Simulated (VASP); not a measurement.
Write the native input for VASP 6.6.1 that does the following.

```
Task                   : relaxation of cell and atoms
Functional             : PBE
Potentials or basis    : VASP PAW PBE potentials, release 64 (K_sv, I)
Cutoff                 : 600 eV
k mesh                 : 6 × 6 × 3
Occupations            : gaussian, width 0.02 eV
Spin                   : no spin polarisation
Dipole correction      : no
Further INCAR settings : ALGO = Normal; EDIFF = 1e-07; IBRION = 2; EDIFFG = -0.01; NSW = 65; ISIF = 3
```

The structure of KI lies in POSCAR:

```
KI
1.0
    5.0747965705      0.0000000000      0.0000000000
   -2.5373982853      4.3949027491      0.0000000000
    0.0000000000      0.0000000000      8.2870609512
K I
2 2
Direct
    0.0000000000      0.0000000000      0.0000000000
    0.3333333333      0.6666666667      0.5000000000
    0.6666666667      0.3333333333      0.2500000000
    0.6666666667      0.3333333333      0.7500000000
```

One way to write it, as run:

INCAR

```
SYSTEM = KI
PREC     = Accurate       ! precision mode
ENCUT    = 600            ! plane-wave cutoff, eV
EDIFF    = 1E-7           ! SCF threshold, eV
ISMEAR   = 0              ! smearing method
SIGMA    = 0.02           ! smearing width, eV
LREAL    = .FALSE.        ! projectors in reciprocal space
LASPH    = .TRUE.         ! aspherical terms in the spheres
NELM     = 100            ! most SCF steps
ALGO     = Normal         ! electronic algorithm
ISIF     = 3              ! what is computed and relaxed
LWAVE    = .FALSE.        ! write WAVECAR
LCHARG   = .FALSE.        ! write CHGCAR
GGA      = PE             ! functional
IBRION   = 2              ! ionic algorithm
NSW      = 65             ! ionic steps
EDIFFG   = -0.01          ! ionic threshold
```

KPOINTS

```
Automatic mesh
0
G
  6 6 3
  0 0 0
```

Potentials or basis: VASP PAW PBE potentials, release 64 (K_sv, I).

Run with:

```console
$ cat potpaw_PBE.64/K_sv/POTCAR potpaw_PBE.64/I/POTCAR > POTCAR
$ mpirun -np 1 vasp_std > vasp.out
```

Results of the run:

* Relaxed volume: 46.89 Å³/atom
* Relaxed cell: a = 4.943 Å, b = 4.943 Å, c = 8.863 Å, α = 90.00°, β = 90.00°, γ = 120.00°
* Space group after relaxing (to 0.1 Å): P6_3/mmc (No. 194)
* Energy gained by relaxing: 16.1 meV/atom
* Ionic steps: 6
* Pressure after relaxing: 0.0 GPa
* Band gap on the k mesh: 3.53 eV (least direct gap 3.54 eV)

Caveat: spin-orbit coupling is left out, which moves the levels of the heavy elements.

It took 4.6 min on 1 thread of Intel(R) Xeon(R) Platinum 8488C (Sapphire Rapids), with other jobs on the host, peak memory 0.39 GiB.
